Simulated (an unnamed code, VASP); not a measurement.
**AlAs in VASP and in the unnamed code**

The input INCAR:

```
SYSTEM = AlAs
ALGO = Normal
EDIFF = 1E-6
ENCUT = 500
GGA = PE
GGA_COMPAT = .FALSE.
ISIF = 2
ISMEAR = -1
LASPH = .TRUE.
LCHARG = .FALSE.
LREAL = .FALSE.
LWAVE = .FALSE.
NBANDS = 11
NELM = 120
PREC = Accurate
SIGMA = 0.05
```

File KPOINTS:

```
k-points
0
G
  10 10 10
  0 0 0
```

POSCAR

```
AlAs
1.0
    0.0000000000      2.8114034545      2.8114034545
    2.8114034545      0.0000000000      2.8114034545
    2.8114034545      2.8114034545      0.0000000000
Al As
1 1
Direct
    0.0000000000      0.0000000000      0.0000000000
    0.7500000000      0.7500000000      0.7500000000
```

Input for the unnamed code:

```yaml
crystal:
  lattice:
    - [0.0, 2.8114034545, 2.8114034545]
    - [2.8114034545, 0.0, 2.8114034545]
    - [2.8114034545, 2.8114034545, 0.0]
  atoms:
    - { symbol: Al, position: [0.0, 0.0, 0.0] }
    - { symbol: As, position: [0.75, 0.75, 0.75] }
kpoints:
  mp_grid: { grid: [10, 10, 10] }
scf:
  occupations: { method: fermi_dirac, width: 0.05 }
hamiltonian:
  xc: pbe
  pseudopotentials: { kind: all_electron, lapw: { basis_error: 0.0005 } }
output:
  forces: true
  stress: true
  eigenvalues: true
```

Change from the starting cell: volume scaled by 0.98.

Alike in both runs: task single point; functional PBE; k mesh 10 × 10 × 10; occupations fermi-dirac, width 0.05 eV; no spin polarisation.

|  | VASP | unnamed code |
| --- | --- | --- |
| version | VASP 6.6.1 | unnamed code |
| potentials or method | VASP PAW PBE potentials, release 64 (Al, As), cutoff 500 eV | all-electron LAPW, scalar-relativistic |

|  | VASP | unnamed code | unnamed code less VASP |
| --- | --- | --- | --- |
| pressure (GPa) | 4.4 | 4.2 | -0.23 |

The unnamed code ran all-electron here, and VASP with PAW potentials.
